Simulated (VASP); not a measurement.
A run of VASP 6.6.1 is set up as follows.

File INCAR:

```
PREC = Accurate
ENCUT = 520
EDIFF = 1E-6
ISMEAR = 0
SIGMA = 0.02
LREAL = F
LASPH = T
NELM = 80
ALGO = Normal
ISIF = 2
LWAVE = F
LCHARG = F
GGA = PE
NBANDS = 9
```

Contents of KPOINTS:

```
regular mesh
0
Gamma
  12 12 6
```

The input POSCAR:

```
MgH2
1.0
    3.0188382293      0.0000000000      0.0000000000
   -1.5094191146      2.6143905965      0.0000000000
    0.0000000000      0.0000000000      5.2396104778
Mg H
1 2
Direct
    0.0000000000      0.0000000000      0.0000000000
    0.3333333333      0.6666666667      0.1778257850
    0.6666666667      0.3333333333      0.8221742150
```

Potentials or basis: VASP PAW PBE potentials, release 64 (Mg, H).

Launch:

```console
$ cat potpaw_PBE.64/Mg/POTCAR potpaw_PBE.64/H/POTCAR > POTCAR
$ mpirun -np 1 vasp_std > vasp.out
```

Task: Estimate the pressure.

Result: -0.2 GPa.

Task: What does it give for the band gap on the k mesh?

Result: 4.58 eV (least direct gap 4.91 eV).

Forces on the atoms (eV/Å):
```
Mg   0.000  0.000  0.000
H    0.000  0.000 -0.003
H    0.000  0.000  0.003
```

Caveat: the cell differs from its parent crystal (atoms taken out). A k mesh can miss the band edges.

The PBE single point behind this (3 atoms in its input) needed 18 s of wall time on one MPI rank of Intel Xeon 8481C. The host was shared with other jobs, which can slow a run.
